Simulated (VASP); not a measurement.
Here is a VASP 6.6.1 calculation.

The input INCAR:

```
SYSTEM = ZrS2
ALGO = Normal ; EDIFF = 1E-8
ENCUT = 400 ; GGA = PE
GGA_COMPAT = .False. ; ISIF = 2
ISMEAR = -1 ; LASPH = .True.
LCHARG = .False. ; LEFG = .True.
LREAL = .False. ; LWAVE = .False.
NBANDS = 19 ; NELM = 120
PREC = Accurate ; SIGMA = 0.01
```

File KPOINTS:

```
k-points
0
Gamma
  10 10 5
  0 0 0
```

Contents of POSCAR:

```
ZrS2
1.0
    3.7025990214      0.0000000000      0.0000000000
   -1.8512995107      3.2065448125      0.0000000000
    0.0000000000      0.0000000000      5.8500000000
Zr S
1 2
Direct
    0.0000000000      0.0000000000      0.0000000000
    0.3333333333      0.6666666667      0.2492000000
    0.6666666667      0.3333333333      0.7508000000
```

Potentials or basis: VASP PAW PBE potentials, release 64 (Zr_sv, S).

Run with:

```console
$ cat potpaw_PBE.64/Zr_sv/POTCAR potpaw_PBE.64/S/POTCAR > POTCAR
$ mpirun -np 1 vasp_std > vasp.out
```

(1) Predict the pressure.

(2) Predict the largest force.

Results:

(1) -1.0 GPa.

(2) 0.272 eV/Å.

Caveat: the cell differs from its parent crystal (equal xx and yy strain of +2 %); without QUAD_EFG the Cq values of the log hold for a quadrupole moment of 1 mb, not for the nuclei; this functional lacks dispersion, which binds layers or chains, so the pressure and a relaxed spacing across them are unreliable.

The VASP run behind this (3 atoms in its input) needed 41 s (wall time) on one MPI rank of Intel Xeon Platinum 8259CL (Skylake/Cascade Lake). The host was shared with other jobs.
